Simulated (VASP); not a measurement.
A run of VASP 6.6.1 is set up as follows.

INCAR

```
  PREC = Accurate
  ENCUT = 400
  EDIFF = 1E-8
  ISMEAR = -1
  SIGMA = 0.05
  LREAL = F
  LASPH = T
  NELM = 120
  ALGO = Normal
  ISIF = 2
  LWAVE = F
  LCHARG = F
  GGA = PS
  LEFG = T
  NBANDS = 8
  GGA_COMPAT = F
```

Contents of KPOINTS:

```
regular mesh
0
Gamma
  13 13 13
```

The input POSCAR:

```
Sb
1.0
    3.1916000000      0.0000000000      0.0000000000
    0.0000000000      3.1916000000      0.0000000000
    0.0000000000      0.0000000000      3.1600000000
Sb
1
Direct
    0.0000000000      0.0000000000      0.0000000000
```

Potentials or basis: VASP PAW PBE potentials, release 64 (Sb).

Command:

```sh
$ cat potpaw_PBE.64/Sb/POTCAR > POTCAR
$ mpirun -np 1 vasp_std > vasp.out
```

(1) What does it give for the band gap on the k mesh?

(2) Estimate the pressure.

Results:

(1) zero (an odd number of electrons rules out a gap without spin polarisation).

(2) -5.6 GPa.

Caveat: the cell differs from its parent crystal (equal xx and yy strain of +1 %); the cell stands under tension; without QUAD_EFG the Cq values of the log hold for a quadrupole moment of 1 mb, not for the nuclei; the PAW data sets were made with another functional, which shifts forces and pressure a little; spin-orbit coupling is left out, which moves the levels of the heavy elements; an odd number of electrons without spin polarisation forces a metal; a magnetic or distorted state may lie lower.

Run time: the VASP run behind this took 17 s (wall time) on one MPI rank of Intel Xeon 8481C. The host was shared with other jobs.
